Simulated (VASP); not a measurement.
# ZnCdTeS4 (F-43m) in VASP: single point with PBE

Aim: the single point of ZnCdTeS4 with PBE.

Program: VASP 6.6.1. These are calculated values, not measurements. Logs are shortened: lines on timing, memory, paths and dates and some standing lists are left out, and cuts for length are marked.

## (1) The cell of the first run

Symmetry: F-43m, No. 216, cubic system. The conventional cell has a = 8.873 Å, b = 8.873 Å, c = 8.873 Å, α = 90.00°, β = 90.00°, γ = 90.00°. Within 3.0 Å of Zn (site symmetry -43m) lie 4 S at 2.24 Å. Within 4.9 Å of Cd (site symmetry -43m) lie 12 S at 3.75 Å and 4 Zn at 3.84 Å and 4 Te at 3.84 Å. Within 4.8 Å of Te (site symmetry -43m) lie 12 S at 3.64 Å and 4 Cd at 3.84 Å and 6 Zn at 4.44 Å. Within 3.0 Å of S (site symmetry 3m) lie 1 Zn at 2.24 Å and 3 S at 2.62 Å.

The cell was generated, and may not be a known phase.

## (2) Single point, PBE

File INCAR:

```
SYSTEM = ZnCdTeS4
  ALGO = Normal
  EDIFF = 1E-6
  ENCUT = 500
  GGA = PE
  GGA_COMPAT = .False.
  ISIF = 2
  ISMEAR = 0
  LASPH = .True.
  LCHARG = .False.
  LREAL = .False.
  LWAVE = .False.
  NBANDS = 36
  NELM = 120
  PREC = Accurate
  SIGMA = 0.15
```

File KPOINTS:

```
k-points
0
Gamma
  2 2 2
  0 0 0
```

File POSCAR:

```
ZnCdTeS4
1.0
    0.0000000000      4.4366829794      4.4366829794
    4.4366829794      0.0000000000      4.4366829794
    4.4366829794      4.4366829794      0.0000000000
Zn Cd Te S
1 1 1 4
Direct
    0.5000000000      0.5000000000      0.5000000000
    0.2500000000      0.2500000000      0.2500000000
    0.0000000000      0.0000000000      0.0000000000
    0.6454428120      0.6454428120      0.6454428120
    0.6454428120      0.6454428120      0.0636715641
    0.6454428120      0.0636715641      0.6454428120
    0.0636715641      0.6454428120      0.6454428120
```

Potentials or basis: VASP PAW PBE potentials, release 64 (Zn, Cd, Te, S).

Command:

```console
cat potpaw_PBE.64/Zn/POTCAR potpaw_PBE.64/Cd/POTCAR potpaw_PBE.64/Te/POTCAR potpaw_PBE.64/S/POTCAR > POTCAR
mpirun -np 1 vasp_std > vasp.out
```

OUTCAR:

```text
SYSTEM = ZnCdTeS4
   EDIFF = 1E-6
   ENCUT = 500
   GGA = PE
   ISIF = 2
   ISMEAR = 0
   LASPH = .True.
   LREAL = .False.
   NELM = 120
   PREC = Accurate

 ion  position               nearest neighbor table
   1  0.500  0.500  0.500-   5 2.24   6 2.24   7 2.24   4 2.24
   2  0.250  0.250  0.250-
   3  0.000  0.000  0.000-
   4  0.645  0.645  0.645-   1 2.24   5 2.62   6 2.62   7 2.62
   5  0.645  0.645  0.064-   1 2.24   4 2.62   6 2.62   7 2.62
   6  0.645  0.064  0.645-   1 2.24   4 2.62   5 2.62   7 2.62
   7  0.064  0.645  0.645-   1 2.24   4 2.62   5 2.62   6 2.62

  LATTYP: Found a face centered cubic cell.
 ALAT       =     8.8733659588

  Lattice vectors:

 A1 = (   0.0000000000,   4.4366829794,   4.4366829794)
 A2 = (   4.4366829794,   0.0000000000,   4.4366829794)
 A3 = (   4.4366829794,   4.4366829794,   0.0000000000)

Analysis of symmetry for initial positions (statically):
=====================================================================
 Subroutine PRICEL returns:
 Original cell was already a primitive cell.

 Routine SETGRP: Setting up the symmetry group for a
 face centered cubic supercell.

 Subroutine GETGRP returns: Found 24 space group operations
 (whereof 24 operations were pure point group operations)
 out of a pool of 48 trial point group operations.

The static configuration has the point symmetry T_d .

Analysis of symmetry for dynamics (positions and initial velocities):
=====================================================================
 Subroutine PRICEL returns:
 Original cell was already a primitive cell.

 Routine SETGRP: Setting up the symmetry group for a
 face centered cubic supercell.

 Subroutine GETGRP returns: Found 24 space group operations
 (whereof 24 operations were pure point group operations)
 out of a pool of 48 trial point group operations.

The dynamic configuration has the point symmetry T_d .

 Subroutine INISYM returns: Found 24 space group operations
 (whereof 24 operations are pure point group operations),
 and found     1 'primitive' translations

----------------------------------------------------------------------------------------

                                     Primitive cell

  volume of cell :     174.6647

  direct lattice vectors                    reciprocal lattice vectors
     0.000000000  4.436682979  4.436682979    -0.112696806  0.112696806  0.112696806
     4.436682979  0.000000000  4.436682979     0.112696806 -0.112696806  0.112696806
     4.436682979  4.436682979  0.000000000     0.112696806  0.112696806 -0.112696806

  length of vectors
     6.274417241  6.274417241  6.274417241     0.195196593  0.195196593  0.195196593

  position of ions in fractional coordinates (direct lattice)
     0.500000000  0.500000000  0.500000000
     0.250000000  0.250000000  0.250000000
     0.000000000  0.000000000  0.000000000
     0.645442812  0.645442812  0.645442812
     0.645442812  0.645442812  0.063671564
     0.645442812  0.063671564  0.645442812
     0.063671564  0.645442812  0.645442812

  ion indices of the primitive-cell ions
   primitive index   ion index
                 1           1
                 2           2
                 3           3
                 4           4
                 5           5
                 6           6
                 7           7

----------------------------------------------------------------------------------------

 KPOINTS: k-points

Automatic generation of k-mesh.
 Grid dimensions read from file:
 generate k-points for:    2    2    2

 Generating k-lattice:

  Cartesian coordinates                     Fractional coordinates (reciprocal lattice)
    -0.056348403  0.056348403  0.056348403     0.500000000  0.000000000  0.000000000
     0.056348403 -0.056348403  0.056348403     0.000000000  0.500000000  0.000000000
     0.056348403  0.056348403 -0.056348403     0.000000000  0.000000000  0.500000000

  Length of vectors
     0.097598297  0.097598297  0.097598297

  Shift w.r.t. Gamma in fractional coordinates (k-lattice)
     0.000000000  0.000000000  0.000000000

 Subroutine IBZKPT returns following result:
 ===========================================

 Found      3 irreducible k-points:

 Following reciprocal coordinates:
            Coordinates               Weight
  0.000000  0.000000  0.000000      1.000000
  0.500000  0.000000  0.000000      4.000000
  0.500000  0.500000  0.000000      3.000000
   k-points           NKPTS =      3   k-points in BZ     NKDIM =      3   number of bands    NBANDS=     36
   number of dos      NEDOS =    301   number of ions     NIONS =      7
   total plane-waves  NPLWV = 110592
   dimension x,y,z NGX =    48 NGY =   48 NGZ =   48
   dimension x,y,z NGXF=    96 NGYF=   96 NGZF=   96
   ions per type =               1   1   1   4
   NGX,Y,Z   is equivalent  to a cutoff of  12.72, 12.72, 12.72 a.u.
   NGXF,Y,Z  is equivalent  to a cutoff of  25.44, 25.44, 25.44 a.u.
 SYSTEM =  ZnCdTeS4
   PREC   = accura    normal or accurate (medium, high low for compatibility)
   ISTART =      0    job   : 0-new  1-cont  2-samecut
   ICHARG =      2    charge: 1-file 2-atom 10-const
   ISPIN  =      1    spin polarized calculation?
   LNONCOLLINEAR =      F non collinear calculations
   LSORBIT =      F    spin-orbit coupling
   LASPH  =      T    aspherical Exc in radial PAW
   ENCUT  =  500.0 eV  36.75 Ry    6.06 a.u.  11.44 11.44 11.44*2*pi/ulx,y,z
   NELM   =    120;   NELMIN=  2; NELMDL= -5     # of ELM steps
   EDIFF  = 0.1E-05   stopping-criterion for ELM
   LREAL  =      F    real-space projection
   EDIFFG = 0.1E-04   stopping-criterion for IOM
   NSW    =      0    number of steps for IOM
   IBRION =     -1    ionic relax: 0-MD 1-quasi-New 2-CG
   NFREE  =      0    steps in history (QN), initial steepest desc. (CG)
   ISIF   =      2    stress and relaxation
   ISYM   =      2    0-nonsym 1-usesym 2-fastsym
   POTIM  = 0.5000    time-step for ionic-motion
   TEBEG  =    0.0;   TEEND  =   0.0 temperature during run
   PSTRESS=    0.0 pullay stress
   NELECT =      54.0000    total number of electrons
   NUPDOWN=      -1.0000    fix difference up-down
   EMIN   =  10.00;   EMAX   =-10.00  energy-range for DOS
   EFERMI =   0.00;   METHOD = LEGACY
   ISMEAR =     0;   SIGMA  =   0.15  broadening in eV -4-tet -1-fermi 0-gaus
   EFERMI_NEDOS =   21; number of points for ismear=-14 and -15
   IALGO  =     38    algorithm
   IMIX   =      4    mixing-type and parameters
     AMIX     =   0.40;   BMIX     =  1.00
     AMIX_MAG =   1.60;   BMIX_MAG =  1.00
  volume/ion in A,a.u.               =      24.95       168.39
  Fermi-wavevector in a.u.,A,eV,Ry     =   1.106975  2.091879 16.672483  1.225393
  Thomas-Fermi vector in A             =   2.243483
   LORBIT       =      0    0 simple, 1 ext, 2 COOP (PROOUT), +10 PAW based schemes
   GGA     = PE    functional components
   LHFCALC =     F    Hartree Fock is set to
   AEXX    =    0.0000 exact exchange contribution
   IVDW    =     0    specifies the selected vdW correction
   LEPSILON=     F    determine dielectric tensor
   LRPA    =     F    only Hartree local field effects (RPA)
 non-spin polarized calculation
 Gauss-broadening in eV      SIGMA  =   0.15
  energy-cutoff  :      500.00
  volume of cell :      174.66
 maximum number of plane-waves:      4477
 NGX is ok and might be reduce to    48

 number of electron      53.9999987 magnetization

 Free energy of the ion-electron system (eV)
  ---------------------------------------------------
  ext. energy  EPLUGINS =         0.00000000
  ---------------------------------------------------
  free energy    TOTEN  =       -16.31408651 eV

  energy without entropy =      -16.03978908  energy(sigma->0) =      -16.17693779

 E-fermi :   3.1551     XC(G=0):  -9.2860

 val. band max:        3.1458699563   @ k =   0.5000   0.0000   0.0000
 cond. band min:       3.1592750244   @ k =   0.0000   0.0000   0.0000
 fundamental gap:      0.0134050681
 Fermi energy:         3.1550694114

 k-point     1 :       0.0000    0.0000    0.0000
  band No.  band energies     occupation
      1     -11.8552      2.00000
      2      -9.1236      2.00000
      3      -9.1236      2.00000
      4      -9.1236      2.00000
      5      -6.9043      2.00000
      6      -4.8165      2.00000
[... 28 lines left out ...]
     35       7.0979      0.00000
     36       9.3769      0.00000

 k-point     2 :       0.5000    0.0000    0.0000
  band No.  band energies     occupation
      1     -11.6362      2.00000
      2      -9.6464      2.00000
      3      -9.1411      2.00000
      4      -9.1411      2.00000
      5      -7.0094      2.00000
      6      -4.8661      2.00000
[... 28 lines left out ...]
     35       7.7239      0.00000
     36      10.0021      0.00000

 k-point     3 :       0.5000    0.5000    0.0000
  band No.  band energies     occupation
      1     -11.5514      2.00000
      2      -9.7808      2.00000
      3      -9.1617      2.00000
      4      -9.1617      2.00000
      5      -7.0571      2.00000
      6      -4.8913      2.00000
[... 28 lines left out ...]
     35       9.0772      0.00000
     36       9.1318      0.00000

------------------------ aborting loop because EDIFF is reached ----------------------------------------

  FORCE on cell =-STRESS in cart. coord.  units (eV):
  Direction    XX          YY          ZZ          XY          YZ          ZX
  --------------------------------------------------------------------------------------
  -------------------------------------------------------------------------------------
  Total       -0.5817879     -0.5817879     -0.5817879     -0.0000000     -0.0000000      0.0000000
  in kB       -5.3366669     -5.3366669     -5.3366669     -0.0000000     -0.0000000      0.0000000
  external PRESSURE =      -5.3366669 kB  Pullay stress =       0.0000000 kB

 VOLUME and BASIS-vectors are now :
 -----------------------------------------------------------------------------
  energy-cutoff  :      500.00
  volume of cell :      174.66
      direct lattice vectors                 reciprocal lattice vectors
     0.000000000  4.436682979  4.436682979    -0.112696806  0.112696806  0.112696806
     4.436682979  0.000000000  4.436682979     0.112696806 -0.112696806  0.112696806
     4.436682979  4.436682979  0.000000000     0.112696806  0.112696806 -0.112696806

 POSITION                                       TOTAL-FORCE (eV/Angst)
 -----------------------------------------------------------------------------------
      4.43668      4.43668      4.43668        -0.000000     -0.000000     -0.000000
      2.21834      2.21834      2.21834        -0.000000     -0.000000     -0.000000
      0.00000      0.00000      0.00000        -0.000000     -0.000000     -0.000000
      5.72725      5.72725      5.72725         0.048517      0.048517      0.048517
      3.14612      3.14612      5.72725        -0.048517     -0.048517      0.048517
      3.14612      5.72725      3.14612        -0.048517      0.048517     -0.048517
      5.72725      3.14612      3.14612         0.048517     -0.048517     -0.048517
 -----------------------------------------------------------------------------------
    total drift:                                0.000000      0.000000     -0.000000

  FREE ENERGIE OF THE ION-ELECTRON SYSTEM (eV)
  ---------------------------------------------------
  free  energy   TOTEN  =       -16.3140865052 eV

  energy  without entropy=      -16.0397890757  energy(sigma->0) =      -16.17693779
```

Wall time 46 s (1 thread of Intel Xeon 8481C, shared host); peak memory 0.33 GiB.

What came out:

| Property | Result |
| --- | --- |
| Free energy | -16.3141 eV |
| Pressure | -0.5 GPa |
| Largest force | 0.084 eV/Å |
| Band gap on the k mesh | zero (bands 27 and 28 overlap by 0.03 eV) |

Forces in eV/Å, atoms in the order of the input:
```
Zn   0.000  0.000  0.000
Cd   0.000  0.000  0.000
Te   0.000  0.000  0.000
S    0.049  0.049  0.049
S   -0.049 -0.049  0.049
S   -0.049  0.049 -0.049
S    0.049 -0.049 -0.049
```

Caveat: the k points lie up to 0.61 Å⁻¹ apart; semilocal functionals underestimate gaps, and a narrow one can read as zero; spin-orbit coupling is left out, which moves the levels of the heavy elements.
